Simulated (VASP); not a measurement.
# CdSe (F-43m) in VASP: further runs, part 2 of 2

VASP 6.6.1. Earlier steps stand in the parts before.

## (3) Single point, PBEsol

Input file INCAR:

```
SYSTEM = CdSe
ALGO = Normal
EDIFF = 1E-6
ENCUT = 500
GGA = PS
GGA_COMPAT = .False.
ISIF = 2
ISMEAR = 0
LASPH = .True.
LCHARG = .True.
LELF = .True.
LREAL = .False.
LVHAR = .True.
LWAVE = .False.
NBANDS = 16
NELM = 120
PREC = Accurate
SIGMA = 0.01
```

Input file KPOINTS:

```
k-points
0
Gamma
  4 4 4
  0 0 0
```

Input file POSCAR:

```
CdSe
1.0
    0.0000000000      3.0677809647      3.0677809647
    3.0677809647      0.0000000000      3.0677809647
    3.0677809647      3.0677809647      0.0000000000
Cd Se
1 1
Direct
    0.0000000000      0.0000000000      0.0000000000
    0.2500000000      0.2500000000      0.2500000000
```

Potentials or basis: VASP PAW PBE potentials, release 64 (Cd, Se).

Run with:

```bash
$ cat potpaw_PBE.64/Cd/POTCAR potpaw_PBE.64/Se/POTCAR > POTCAR
$ mpirun -np 1 vasp_std > vasp.out
```

Wall time 14 s (1 thread of Intel Xeon 8259CL, shared host); peak memory 0.17 GiB.

It converged, with:

```
Free energy            : -6.1226 eV
Pressure               : -0.8 GPa
Band gap on the k mesh : 0.41 eV, direct
```

Levels at points of the mesh, in eV from the valence-band top:
| k point | band 7 | band 8 | band 9 | band 10 | band 11 | band 12 |
| --- | --- | --- | --- | --- | --- | --- |
| (0.00, 0.00, 0.00) | 0.00 | 0.00 | 0.00 | 0.41 | 5.83 | 5.83 |
| (0.50, 0.00, 0.00) | -4.31 | -0.72 | -0.72 | 2.24 | 6.33 | 6.33 |
| (0.50, 0.50, 0.00) | -4.03 | -1.80 | -1.80 | 3.03 | 3.63 | 8.85 |

Caveat: the k points lie up to 0.44 Å⁻¹ apart; the PAW data sets were made with another functional, which shifts forces and pressure a little. A hybrid or GW would open this gap; PBEsol tends to underestimate it.

## (4) Single point, LDA

Input file INCAR:

```
PREC = Accurate
ENCUT = 500
EDIFF = 1E-6
ISMEAR = 0
SIGMA = 0.01
LREAL = F
LASPH = T
NELM = 120
ALGO = Normal
ISIF = 2
LWAVE = F
LCHARG = F
GGA = CA
NBANDS = 16
GGA_COMPAT = F
```

Input file KPOINTS:

```
Automatic mesh
0
Gamma
  4 4 4
```

POSCAR is that of step 3.

Potentials or basis: VASP PAW LDA potentials, release 64 (Cd, Se).

Run with:

```bash
$ cat potpaw_LDA.64/Cd/POTCAR potpaw_LDA.64/Se/POTCAR > POTCAR
$ mpirun -np 1 vasp_std > vasp.out
```

OUTCAR:

```text
PREC = Accurate
   ENCUT = 500
   EDIFF = 1E-6
   ISMEAR = 0
   LREAL = F
   LASPH = T
   NELM = 120
   ISIF = 2
   GGA = CA

 ion  position               nearest neighbor table
   1  0.000  0.000  0.000-   2 2.66   2 2.66   2 2.66   2 2.66
   2  0.250  0.250  0.250-   1 2.66   1 2.66   1 2.66   1 2.66

  LATTYP: Found a face centered cubic cell.
 ALAT       =     6.1355619294

  Lattice vectors:

 A1 = (   0.0000000000,   3.0677809647,   3.0677809647)
[... 319 lines left out ...]
------------------------ aborting loop because EDIFF is reached ----------------------------------------

  FORCE on cell =-STRESS in cart. coord.  units (eV):
  Direction    XX          YY          ZZ          XY          YZ          ZX
  --------------------------------------------------------------------------------------
  -------------------------------------------------------------------------------------
  Total       -0.9370762     -0.9370762     -0.9370762     -0.0000000      0.0000000      0.0000000
  in kB      -26.0005463    -26.0005463    -26.0005463     -0.0000000      0.0000000      0.0000000
  external PRESSURE =     -26.0005463 kB  Pullay stress =       0.0000000 kB

 VOLUME and BASIS-vectors are now :
 -----------------------------------------------------------------------------
  energy-cutoff  :      500.00
  volume of cell :       57.74
      direct lattice vectors                 reciprocal lattice vectors
     0.000000000  3.067780965  3.067780965    -0.162984257  0.162984257  0.162984257
     3.067780965  0.000000000  3.067780965     0.162984257 -0.162984257  0.162984257
     3.067780965  3.067780965  0.000000000     0.162984257  0.162984257 -0.162984257

 POSITION                                       TOTAL-FORCE (eV/Angst)
 -----------------------------------------------------------------------------------
      0.00000      0.00000      0.00000        -0.000000     -0.000000     -0.000000
      1.53389      1.53389      1.53389         0.000000      0.000000      0.000000
 -----------------------------------------------------------------------------------
    total drift:                               -0.000000     -0.000000     -0.000000

  FREE ENERGIE OF THE ION-ELECTRON SYSTEM (eV)
  ---------------------------------------------------
  free  energy   TOTEN  =        -6.6796886534 eV

  energy  without entropy=       -6.6796886534  energy(sigma->0) =       -6.67968865
```

Run time: 11 s. Hardware: 1 thread of Intel Xeon 8259CL, shared host; peak memory 0.15 GiB.

What came out:

```
Free energy            : -6.6797 eV
Pressure               : -2.6 GPa
Band gap on the k mesh : 0.29 eV, direct
```

Caveat: the k points lie up to 0.44 Å⁻¹ apart.

## (5) Single point, r2SCAN

POSCAR is that of step 4.

Input file INCAR.step1:

```
  PREC = Accurate
  ENCUT = 550
  ISMEAR = 0
  SIGMA = 0.01
  LREAL = False
  LASPH = True
  NELM = 120
  NBANDS = 16
  GGA = PE
  ALGO = Normal
  EDIFF = 1E-5
  LWAVE = True
  LCHARG = False
  GGA_COMPAT = False
```

Input file INCAR.step2:

```
  PREC = Accurate
  ENCUT = 550
  EDIFF = 1E-6
  ISMEAR = 0
  SIGMA = 0.01
  LREAL = False
  LASPH = True
  NELM = 120
  ALGO = Normal
  ISIF = 2
  LWAVE = False
  LCHARG = False
  METAGGA = R2SCAN
  LMIXTAU = True
  NBANDS = 16
  ISTART = 1
  GGA_COMPAT = False
```

KPOINTS is that of step 4.

Potentials or basis: VASP PAW PBE potentials, release 64 (Cd, Se).

Run with:

```bash
$ cat potpaw_PBE.64/Cd/POTCAR potpaw_PBE.64/Se/POTCAR > POTCAR
$ cp INCAR.step1 INCAR
$ mpirun -np 1 vasp_std > vasp.out
$ cp INCAR.step2 INCAR
$ mpirun -np 1 vasp_std > vasp.out
```

OUTCAR:

```text
PREC = Accurate
   ENCUT = 550
   EDIFF = 1E-6
   ISMEAR = 0
   LREAL = False
   LASPH = True
   NELM = 120
   ISIF = 2
   METAGGA = R2SCAN
   ISTART = 1

 ion  position               nearest neighbor table
   1  0.000  0.000  0.000-   2 2.66   2 2.66   2 2.66   2 2.66
   2  0.250  0.250  0.250-   1 2.66   1 2.66   1 2.66   1 2.66

  LATTYP: Found a face centered cubic cell.
 ALAT       =     6.1355619294

  Lattice vectors:

 A1 = (   0.0000000000,   3.0677809647,   3.0677809647)
[... 320 lines left out ...]
------------------------ aborting loop because EDIFF is reached ----------------------------------------

  FORCE on cell =-STRESS in cart. coord.  units (eV):
  Direction    XX          YY          ZZ          XY          YZ          ZX
  --------------------------------------------------------------------------------------
  -------------------------------------------------------------------------------------
  Total        0.1228495      0.1228495      0.1228495     -0.0000000      0.0000000     -0.0000000
  in kB        3.4086380      3.4086380      3.4086380     -0.0000000      0.0000000     -0.0000000
  external PRESSURE =       3.4086380 kB  Pullay stress =       0.0000000 kB

 VOLUME and BASIS-vectors are now :
 -----------------------------------------------------------------------------
  energy-cutoff  :      550.00
  volume of cell :       57.74
      direct lattice vectors                 reciprocal lattice vectors
     0.000000000  3.067780965  3.067780965    -0.162984257  0.162984257  0.162984257
     3.067780965  0.000000000  3.067780965     0.162984257 -0.162984257  0.162984257
     3.067780965  3.067780965  0.000000000     0.162984257  0.162984257 -0.162984257

 POSITION                                       TOTAL-FORCE (eV/Angst)
 -----------------------------------------------------------------------------------
      0.00000      0.00000      0.00000        -0.000000     -0.000000     -0.000000
      1.53389      1.53389      1.53389         0.000000      0.000000      0.000000
 -----------------------------------------------------------------------------------
    total drift:                                0.000000      0.000000      0.000000

  FREE ENERGIE OF THE ION-ELECTRON SYSTEM (eV)
  ---------------------------------------------------
  free  energy   TOTEN  =       -35.8765376261 eV

  energy  without entropy=      -35.8765376261  energy(sigma->0) =      -35.87653763
```

OSZICAR.step1:

```text
N       E                     dE             d eps       ncg     rms          rms(c)
DAV:   1     0.110726576377E+03    0.11073E+03   -0.89649E+03   264   0.104E+03
DAV:   2    -0.176078500784E+01   -0.11249E+03   -0.10702E+03   312   0.255E+02
DAV:   3    -0.582179582285E+01   -0.40610E+01   -0.40538E+01   296   0.498E+01
DAV:   4    -0.583784574268E+01   -0.16050E-01   -0.16049E-01   352   0.328E+00
DAV:   5    -0.583793922961E+01   -0.93487E-04   -0.93487E-04   280   0.218E-01    0.593E+00
DAV:   6    -0.546383627039E+01    0.37410E+00   -0.55327E-01   352   0.878E+00    0.475E+00
DAV:   7    -0.544002470408E+01    0.23812E-01   -0.14925E-01   304   0.257E+00    0.206E+00
DAV:   8    -0.544125531872E+01   -0.12306E-02   -0.14308E-02   304   0.142E+00    0.250E-01
DAV:   9    -0.544150657508E+01   -0.25126E-03   -0.14920E-03   288   0.487E-01    0.486E-02
DAV:  10    -0.544158442583E+01   -0.77851E-04   -0.16576E-04   344   0.160E-01    0.455E-02
DAV:  11    -0.544164034123E+01   -0.55915E-04   -0.89958E-05   328   0.589E-02    0.160E-02
DAV:  12    -0.544164023361E+01    0.10761E-06   -0.17918E-06   200   0.163E-02
   1 F= -.54416402E+01 E0= -.54416402E+01  d E =-.182723E-16
```

Run time: 1.8 min. Hardware: 1 thread of Intel Xeon 8259CL, shared host; peak memory 0.22 GiB.

Results:

- Free energy: -35.8765 eV
- Pressure: 0.3 GPa
- Band gap on the k mesh: 1.01 eV, direct

Levels at points of the mesh, in eV from the valence-band top:
```tsv
k point	band 7	band 8	band 9	band 10	band 11	band 12
(0.00, 0.00, 0.00)	0.00	0.00	0.00	1.01	6.46	6.46
(0.50, 0.00, 0.00)	-4.28	-0.72	-0.72	2.81	6.90	6.90
(0.50, 0.50, 0.00)	-3.97	-1.80	-1.80	3.48	4.12	9.55
```

Caveat: the k points lie up to 0.44 Å⁻¹ apart; the PAW data sets were made with another functional, which shifts forces and pressure a little.

## (6) The runs side by side

| level | potentials or basis | k mesh | cutoff (eV) | gap on the mesh (eV) | pressure (GPa) |
| --- | --- | --- | --- | --- | --- |
| PBEsol | VASP PAW PBE potentials, release 64 (Cd, Se) | 2 × 2 × 2 | 500 | 0.25 | 2.6 |
| PBEsol | VASP PAW PBE potentials, release 64 (Cd, Se) | 4 × 4 × 4 | 500 | 0.41 | -0.8 |
| LDA | VASP PAW LDA potentials, release 64 (Cd, Se) | 4 × 4 × 4 | 500 | 0.29 | -2.6 |
| r2SCAN | VASP PAW PBE potentials, release 64 (Cd, Se) | 4 × 4 × 4 | 550 | 1.01 | 0.3 |

Alike in all rows: task single point; no spin polarisation; cell as given; smearing gaussian 0.01 eV.

Caveats: all runs use coarse meshes; the PAW data sets were made with another functional, which shifts forces and pressure a little (some runs).

Absolute energies hang on the potentials; compare differences alone.
